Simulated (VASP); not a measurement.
# CoSi2 (Fm-3m) in VASP: a series of runs

The runs below take CoSi2 through single point, with r2SCAN.

All numbers are computed with VASP 6.6.1; they aren't measurements. Logs are shortened: lines on timing, memory, paths and dates and some standing lists are left out, and cuts for length are marked.

## (1) The cell of the first run

Symmetry: Fm-3m, No. 225, cubic system. Conventional cell: a = 5.279 Å, b = 5.279 Å, c = 5.279 Å, α = 90.00°, β = 90.00°, γ = 90.00°. Within 3.0 Å of Co (site symmetry m-3m) lie 8 Si at 2.29 Å. Within 3.0 Å of Si (site symmetry -43m) lie 4 Co at 2.29 Å and 6 Si at 2.64 Å.

## (2) Single point, r2SCAN (12.26 Å³/atom)

The input, POSCAR:

```
CoSi2
1.0
    0.0000000000      2.6395359117      2.6395359117
    2.6395359117      0.0000000000      2.6395359117
    2.6395359117      2.6395359117      0.0000000000
Co Si
1 2
Direct
    0.0000000000      0.0000000000      0.0000000000
    0.2500000000      0.2500000000      0.2500000000
    0.7500000000      0.7500000000      0.7500000000
```

The input, INCAR.step1:

```
  PREC = Accurate
  ENCUT = 520
  ISMEAR = 0
  SIGMA = 0.05
  LREAL = False
  LASPH = True
  NELM = 80
  NBANDS = 16
  GGA = PE
  ALGO = Normal
  EDIFF = 1E-4
  LWAVE = True
  LCHARG = False
```

The input, INCAR.step2:

```
  PREC = Accurate
  ENCUT = 520
  EDIFF = 1E-7
  ISMEAR = 0
  SIGMA = 0.05
  LREAL = False
  LASPH = True
  NELM = 80
  ALGO = Normal
  ISIF = 2
  LWAVE = False
  LCHARG = True
  METAGGA = R2SCAN
  LMIXTAU = True
  LELF = True
  LVHAR = True
  NBANDS = 16
  ISTART = 1
```

The input, KPOINTS:

```
regular mesh
0
Gamma
  14 14 14
```

Potentials or basis: VASP PAW PBE potentials, release 64 (Co, Si).

The run is started by

```
> cat potpaw_PBE.64/Co/POTCAR potpaw_PBE.64/Si/POTCAR > POTCAR
> cp INCAR.step1 INCAR
> mpirun -np 1 vasp_std > vasp.out
> cp INCAR.step2 INCAR
> mpirun -np 1 vasp_std > vasp.out
```

OUTCAR:

```text
PREC = Accurate
   ENCUT = 520
   EDIFF = 1E-7
   ISMEAR = 0
   LREAL = False
   LASPH = True
   NELM = 80
   ISIF = 2
   METAGGA = R2SCAN
   ISTART = 1

 ion  position               nearest neighbor table
   1  0.000  0.000  0.000-   3 2.29   3 2.29   3 2.29   2 2.29   3 2.29   2 2.29   2 2.29   2 2.29

   2  0.250  0.250  0.250-   1 2.29   1 2.29   1 2.29   1 2.29   3 2.64   3 2.64   3 2.64   3 2.64
                             3 2.64   3 2.64
   3  0.750  0.750  0.750-   1 2.29   1 2.29   1 2.29   1 2.29   2 2.64   2 2.64   2 2.64   2 2.64
                             2 2.64   2 2.64

  LATTYP: Found a face centered cubic cell.
 ALAT       =     5.2790718234

  Lattice vectors:

 A1 = (   0.0000000000,   2.6395359117,   2.6395359117)
 A2 = (   2.6395359117,   0.0000000000,   2.6395359117)
 A3 = (   2.6395359117,   2.6395359117,   0.0000000000)

Analysis of symmetry for initial positions (statically):
=====================================================================
 Subroutine PRICEL returns:
 Original cell was already a primitive cell.

 Routine SETGRP: Setting up the symmetry group for a
 face centered cubic supercell.

 Subroutine GETGRP returns: Found 48 space group operations
 (whereof 48 operations were pure point group operations)
 out of a pool of 48 trial point group operations.

The static configuration has the point symmetry O_h .

Analysis of symmetry for dynamics (positions and initial velocities):
=====================================================================
 Subroutine PRICEL returns:
 Original cell was already a primitive cell.

 Routine SETGRP: Setting up the symmetry group for a
 face centered cubic supercell.

 Subroutine GETGRP returns: Found 48 space group operations
 (whereof 48 operations were pure point group operations)
 out of a pool of 48 trial point group operations.

The dynamic configuration has the point symmetry O_h .

 Subroutine INISYM returns: Found 48 space group operations
 (whereof 48 operations are pure point group operations),
 and found     1 'primitive' translations

----------------------------------------------------------------------------------------

                                     Primitive cell

  volume of cell :      36.7801

  direct lattice vectors                    reciprocal lattice vectors
     0.000000000  2.639535912  2.639535912    -0.189427239  0.189427239  0.189427239
     2.639535912  0.000000000  2.639535912     0.189427239 -0.189427239  0.189427239
     2.639535912  2.639535912  0.000000000     0.189427239  0.189427239 -0.189427239

  length of vectors
     3.732867485  3.732867485  3.732867485     0.328097602  0.328097602  0.328097602

  position of ions in fractional coordinates (direct lattice)
     0.000000000  0.000000000  0.000000000
     0.250000000  0.250000000  0.250000000
     0.750000000  0.750000000  0.750000000

  ion indices of the primitive-cell ions
   primitive index   ion index
                 1           1
                 2           2
                 3           3

----------------------------------------------------------------------------------------

 KPOINTS: regular mesh

Automatic generation of k-mesh.
 Grid dimensions read from file:
 generate k-points for:   14   14   14

 Generating k-lattice:

  Cartesian coordinates                     Fractional coordinates (reciprocal lattice)
    -0.013530517  0.013530517  0.013530517     0.071428571  0.000000000  0.000000000
     0.013530517 -0.013530517  0.013530517     0.000000000  0.071428571  0.000000000
     0.013530517  0.013530517 -0.013530517     0.000000000  0.000000000  0.071428571

  Length of vectors
     0.023435543  0.023435543  0.023435543

  Shift w.r.t. Gamma in fractional coordinates (k-lattice)
     0.000000000  0.000000000  0.000000000

 Subroutine IBZKPT returns following result:
 ===========================================

 Found    104 irreducible k-points:

 Following reciprocal coordinates:
            Coordinates               Weight
  0.000000  0.000000  0.000000      1.000000
  0.071429  0.000000  0.000000      8.000000
  0.142857  0.000000  0.000000      8.000000
  0.214286  0.000000  0.000000      8.000000
  0.285714  0.000000  0.000000      8.000000
  0.357143  0.000000  0.000000      8.000000
[... 16 lines left out ...]
  0.214286  0.142857  0.000000     24.000000
  0.285714  0.142857  0.000000     24.000000
 [... further k-points ...]
   k-points           NKPTS =    104   k-points in BZ     NKDIM =    104   number of bands    NBANDS=     16
   number of dos      NEDOS =    301   number of ions     NIONS =      3
   total plane-waves  NPLWV =  21952
   dimension x,y,z NGX =    28 NGY =   28 NGZ =   28
   dimension x,y,z NGXF=    56 NGYF=   56 NGZF=   56
   ions per type =               1   2
   NGX,Y,Z   is equivalent  to a cutoff of  12.47, 12.47, 12.47 a.u.
   NGXF,Y,Z  is equivalent  to a cutoff of  24.94, 24.94, 24.94 a.u.
 SYSTEM =  unknown system
   PREC   = accura    normal or accurate (medium, high low for compatibility)
   ISTART =      1    job   : 0-new  1-cont  2-samecut
   ICHARG =      0    charge: 1-file 2-atom 10-const
   ISPIN  =      1    spin polarized calculation?
   LNONCOLLINEAR =      F non collinear calculations
   LSORBIT =      F    spin-orbit coupling
   LASPH  =      T    aspherical Exc in radial PAW
   ENCUT  =  520.0 eV  38.22 Ry    6.18 a.u.   6.94  6.94  6.94*2*pi/ulx,y,z
   NELM   =     80;   NELMIN=  2; NELMDL=  0     # of ELM steps
   EDIFF  = 0.1E-06   stopping-criterion for ELM
   LREAL  =      F    real-space projection
   EDIFFG = 0.1E-05   stopping-criterion for IOM
   NSW    =      0    number of steps for IOM
   IBRION =     -1    ionic relax: 0-MD 1-quasi-New 2-CG
   NFREE  =      0    steps in history (QN), initial steepest desc. (CG)
   ISIF   =      2    stress and relaxation
   ISYM   =      2    0-nonsym 1-usesym 2-fastsym
   POTIM  = 0.5000    time-step for ionic-motion
   TEBEG  =    0.0;   TEEND  =   0.0 temperature during run
   PSTRESS=    0.0 pullay stress
   NELECT =      17.0000    total number of electrons
   NUPDOWN=      -1.0000    fix difference up-down
   EMIN   =  10.00;   EMAX   =-10.00  energy-range for DOS
   EFERMI =   0.00;   METHOD = LEGACY
   ISMEAR =     0;   SIGMA  =   0.05  broadening in eV -4-tet -1-fermi 0-gaus
   EFERMI_NEDOS =   21; number of points for ismear=-14 and -15
   IALGO  =     38    algorithm
   IMIX   =      4    mixing-type and parameters
     AMIX     =   0.40;   BMIX     =  1.00
     AMIX_MAG =   1.60;   BMIX_MAG =  1.00
  volume/ion in A,a.u.               =      12.26        82.73
  Fermi-wavevector in a.u.,A,eV,Ry     =   1.265766  2.391952 21.798773  1.602165
  Thomas-Fermi vector in A             =   2.399002
   LORBIT       =      0    0 simple, 1 ext, 2 COOP (PROOUT), +10 PAW based schemes
   METAGGA = R2SCAN    functional components
   LHFCALC =     F    Hartree Fock is set to
   AEXX    =    0.0000 exact exchange contribution
   IVDW    =     0    specifies the selected vdW correction
   LEPSILON=     F    determine dielectric tensor
   LRPA    =     F    only Hartree local field effects (RPA)
 non-spin polarized calculation
 Gauss-broadening in eV      SIGMA  =   0.05
  energy-cutoff  :      520.00
  volume of cell :       36.78
 maximum number of plane-waves:      1006
   NGX = 13   NGY = 13   NGZ = 13

 number of electron      17.0000008 magnetization

 Free energy of the ion-electron system (eV)
  ---------------------------------------------------
  ext. energy  EPLUGINS =         0.00000000
  ---------------------------------------------------
  free energy    TOTEN  =       -32.00010036 eV

  energy without entropy =      -31.99846801  energy(sigma->0) =      -31.99928419

 E-fermi :  10.6073     XC(G=0): -12.7599

 val. band max:       10.6029613826   @ k =  -0.2857   0.2143   0.0714
 cond. band min:      10.6080624432   @ k =   0.3571   0.0714   0.0000
 fundamental gap:      0.0051010606
 Fermi energy:        10.6072829023

 k-point     1 :       0.0000    0.0000    0.0000
  band No.  band energies     occupation
      1      -3.5442      2.00000
      2       6.1313      2.00000
      3       6.1313      2.00000
      4       6.1313      2.00000
      5       8.4273      2.00000
      6       8.4273      2.00000
[... 8 lines left out ...]
     15      16.9452      0.00000
     16      16.9453      0.00000

 k-point     2 :       0.0714    0.0000    0.0000
  band No.  band energies     occupation
      1      -3.4598      2.00000
      2       5.9446      2.00000
      3       6.1619      2.00000
      4       6.1619      2.00000
      5       8.4018      2.00000
      6       8.4018      2.00000
[... 8 lines left out ...]
     15      16.5837      0.00000
     16      16.7998      0.00000

 k-point     3 :       0.1429    0.0000    0.0000
  band No.  band energies     occupation
      1      -3.2076      2.00000
      2       5.4191      2.00000
      3       6.2478      2.00000
      4       6.2478      2.00000
      5       8.3413      2.00000
      6       8.3413      2.00000
[... 8 lines left out ...]
     15      16.4512      0.00000
     16      17.1173      0.00000

 k-point     4 :       0.2143    0.0000    0.0000
  band No.  band energies     occupation
      1      -2.7914      2.00000
      2       4.6275      2.00000
      3       6.3704      2.00000
      4       6.3704      2.00000
      5       8.2885      2.00000
      6       8.2885      2.00000
[... 8 lines left out ...]
     15      17.2258      0.00000
     16      18.3327      0.00000
[... 324 lines left out ...]
 k-point    22 :       0.1429    0.1429    0.0000
  band No.  band energies     occupation
      1      -3.0954      2.00000
      2       5.5383      2.00000
      3       6.1527      2.00000
      4       6.1527      2.00000
      5       7.9935      2.00000
      6       8.5442      2.00000
[... 8 lines left out ...]
     15      17.5928      0.00000
     16      17.5928      0.00000

 k-point    23 :       0.2143    0.1429    0.0000
  band No.  band energies     occupation
      1      -2.7898      2.00000
      2       5.0947      2.00000
      3       6.1927      2.00000
      4       6.2416      2.00000
      5       7.7562      2.00000
      6       8.5882      2.00000
[... 8 lines left out ...]
     15      18.5007      0.00000
     16      18.6664      0.00000

 k-point    24 :       0.2857    0.1429    0.0000
  band No.  band energies     occupation
      1      -2.3232      2.00000
      2       4.3610      2.00000
      3       6.2755      2.00000
      4       6.3690      2.00000
      5       7.5515      2.00000
      6       8.6353      2.00000
[... 8 lines left out ...]
     15      19.5818      0.00000
     16      19.9714      0.00000

 [... further k-points ...]

------------------------ aborting loop because EDIFF is reached ----------------------------------------

  FORCE on cell =-STRESS in cart. coord.  units (eV):
  Direction    XX          YY          ZZ          XY          YZ          ZX
  --------------------------------------------------------------------------------------
  -------------------------------------------------------------------------------------
  Total        0.9457527      0.9457527      0.9457527      0.0000000      0.0000000     -0.0000000
  in kB       41.1979371     41.1979371     41.1979371      0.0000000      0.0000000     -0.0000000
  external PRESSURE =      41.1979371 kB  Pullay stress =       0.0000000 kB

 VOLUME and BASIS-vectors are now :
 -----------------------------------------------------------------------------
  energy-cutoff  :      520.00
  volume of cell :       36.78
      direct lattice vectors                 reciprocal lattice vectors
     0.000000000  2.639535912  2.639535912    -0.189427239  0.189427239  0.189427239
     2.639535912  0.000000000  2.639535912     0.189427239 -0.189427239  0.189427239
     2.639535912  2.639535912  0.000000000     0.189427239  0.189427239 -0.189427239

 POSITION                                       TOTAL-FORCE (eV/Angst)
 -----------------------------------------------------------------------------------
      0.00000      0.00000      0.00000        -0.000000     -0.000000     -0.000000
      1.31977      1.31977      1.31977         0.000000      0.000000      0.000000
      3.95930      3.95930      3.95930        -0.000000     -0.000000     -0.000000
 -----------------------------------------------------------------------------------
    total drift:                               -0.000000     -0.000000      0.000000

  FREE ENERGIE OF THE ION-ELECTRON SYSTEM (eV)
  ---------------------------------------------------
  free  energy   TOTEN  =       -32.0001003638 eV

  energy  without entropy=      -31.9984680115  energy(sigma->0) =      -31.99928419
```

Run time: 2.9 min. Hardware: 1 thread of AMD EPYC 9R45 (Zen 5), shared host; peak memory 0.18 GiB.

What came out:

```
Free energy            : -32.0001 eV
Pressure               : 4.1 GPa
Band gap on the k mesh : zero (an odd number of electrons rules out a gap without spin polarisation)
```

Levels at points of the mesh, in eV from the Fermi level:
```tsv
k point	band 6	band 7	band 8	band 9	band 10	band 11	band 12	band 13
(0.00, 0.00, 0.00)	-2.18	1.71	3.59	3.59	3.59	3.79	3.79	3.79
(0.50, 0.00, 0.00)	-1.81	-1.81	-0.58	-0.58	3.31	3.74	3.74	5.17
(0.50, 0.50, 0.00)	-2.15	-2.10	-2.10	-1.52	1.98	3.18	9.01	10.76
```

Caveat: the cell stands under pressure; the PAW data sets were made with another functional, which shifts forces and pressure a little; an odd number of electrons without spin polarisation forces a metal; a magnetic or distorted state may lie lower.

(Continued in part 2 of 2.)
